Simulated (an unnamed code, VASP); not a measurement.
**One calculation of NbN, two programs**

Contents of INCAR:

```
SYSTEM = NbN
PREC = Accurate
ENCUT = 600
EDIFF = 1E-6
ISMEAR = -1
SIGMA = 0.08
LREAL = .FALSE.
LASPH = .TRUE.
NELM = 120
ALGO = Normal
ISIF = 2
LWAVE = .FALSE.
LCHARG = .FALSE.
NBANDS = 16
GGA_COMPAT = .FALSE.
```

File KPOINTS:

```
Automatic mesh
0
G
  13 13 13
  0 0 0
```

The input POSCAR:

```
NbN
1.0
    0.0000000000      2.1286650000      2.1945000000
    2.1286650000      0.0000000000      2.1945000000
    2.1286650000      2.1286650000      0.0000000000
Nb N
1 1
Direct
    0.5000000000      0.5000000000      0.5000000000
    0.0000000000      0.0000000000      0.0000000000
```

Input for the unnamed code:

```yaml
crystal:
  lattice:
    - [0.0, 2.128665, 2.1945]
    - [2.128665, 0.0, 2.1945]
    - [2.128665, 2.128665, 0.0]
  atoms:
    - { symbol: Nb, position: [0.5, 0.5, 0.5] }
    - { symbol: "N", position: [0.0, 0.0, 0.0] }
kpoints:
  mp_grid: { grid: [13, 13, 13] }
  band_path:
    path:
      - [0.0, 0.0, 0.0]
      - [0.0, 0.5, 0.5]
      - [0.25, 0.75, 0.5]
      - [0.0, 0.5, 0.0]
      - [0.0, 0.0, 0.0]
      - [0.5, 0.5, 0.0]
      - [0.3676125, 0.6323875, 0.0]
      - [-0.3676125, 0.3676125, 0.0]
      - [0.0, 0.0, 0.0]
    npoints: 5
scf:
  occupations: { method: fermi_dirac, width: 0.08 }
hamiltonian:
  xc: lda
  pseudopotentials: { kind: all_electron, lapw: { basis_error: 0.00025 } }
output:
  forces: true
  stress: true
  eigenvalues: true
```

Change from the starting cell: equal xx and yy strain of -3 %.

Alike in both runs: task single point; functional LDA; k mesh 13 × 13 × 13; occupations fermi-dirac, width 0.08 eV; no spin polarisation.

```csv
,VASP,unnamed code
version,VASP 6.6.1,unnamed code
potentials or method,"VASP PAW LDA potentials, release 64 (Nb_sv, N), cutoff 600 eV","all-electron LAPW, scalar-relativistic"
```

|  | VASP | unnamed code | unnamed code less VASP |
| --- | --- | --- | --- |
| pressure (GPa) | 15.2 | 15.3 | +0.10 |
| traceless stress, the component that is largest in VASP (GPa) | -15.10 | -15.09 | +0.009 |

LDA's correlation is that of Perdew and Zunger in VASP and of Perdew and Wang (1992) in the unnamed code. The unnamed code ran all-electron here, and VASP with PAW potentials.

How long it took:

- unnamed code: 27 s of wall time on 1 thread of an Intel Xeon 6975P-C (Granite Rapids), started by `dft run input.yaml --threads 1 --pin off --max-ram 3072MiB --backend cpu --events-out ev --progress --plain --runs-dir out`.

Each run was timed once on a shared host, so it is rough. A run may also have computed things that aren't shown. The unnamed code was a development build. These times show the scale of the cost.
